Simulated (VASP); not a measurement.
Write the native input for VASP 6.6.1 that does the following.

| Item | Value |
| --- | --- |
| Task | single point |
| Functional | PBEsol |
| Potentials or basis | VASP PAW PBE potentials, release 64 (Mg, S) |
| Cutoff | 600 eV |
| k mesh | 3 × 3 × 2 |
| Occupations | gaussian, width 0.01 eV |
| Spin | no spin polarisation |
| Dipole correction | no |
| Further INCAR settings | ALGO = Normal; EDIFF = 1e-06; NBANDS = 16 |

The structure of MgS lies in POSCAR:

```
MgS
1.0
    3.6454348056      0.0000000000      0.0000000000
   -1.8227174028      3.1570391495      0.0000000000
    0.0000000000      0.0000000000      6.1473560907
Mg S
2 2
Direct
    0.0000000000      0.0000000000      0.0000000000
    0.0000000000      0.0000000000      0.5000000000
    0.3333333333      0.6666666667      0.2500000000
    0.6666666667      0.3333333333      0.7500000000
```

One way to write it, as run:

INCAR

```
PREC     = Accurate       # precision mode
ENCUT    = 600            # plane-wave cutoff, eV
EDIFF    = 1E-6           # SCF threshold, eV
ISMEAR   = 0              # smearing method
SIGMA    = 0.01           # smearing width, eV
LREAL    = F              # projectors in reciprocal space
LASPH    = T              # aspherical terms in the spheres
NELM     = 120            # most SCF steps
ALGO     = Normal         # electronic algorithm
ISIF     = 2              # what is computed and relaxed
LWAVE    = F              # write WAVECAR
LCHARG   = F              # write CHGCAR
GGA      = PS             # functional
NBANDS   = 16             # bands
GGA_COMPAT= F
```

KPOINTS

```
Automatic mesh
0
Gamma
  3 3 2
```

Potentials or basis: VASP PAW PBE potentials, release 64 (Mg, S).

Launch:

```bash
$ cat potpaw_PBE.64/Mg/POTCAR potpaw_PBE.64/S/POTCAR > POTCAR
$ mpirun -np 1 vasp_std > vasp.out
```

It gave:

* Pressure: -0.1 GPa
* Band gap on the k mesh: 3.28 eV, indirect (least direct gap 3.40 eV)

Caveat: the k points lie up to 0.66 Å⁻¹ apart; the PAW data sets were made with another functional, which shifts forces and pressure a little.

Run time: 13 s on 1 thread of Intel(R) Xeon(R) Platinum 8375C CPU @ 2.90GHz (Ice Lake), with other jobs on the host, peak memory 0.19 GiB.
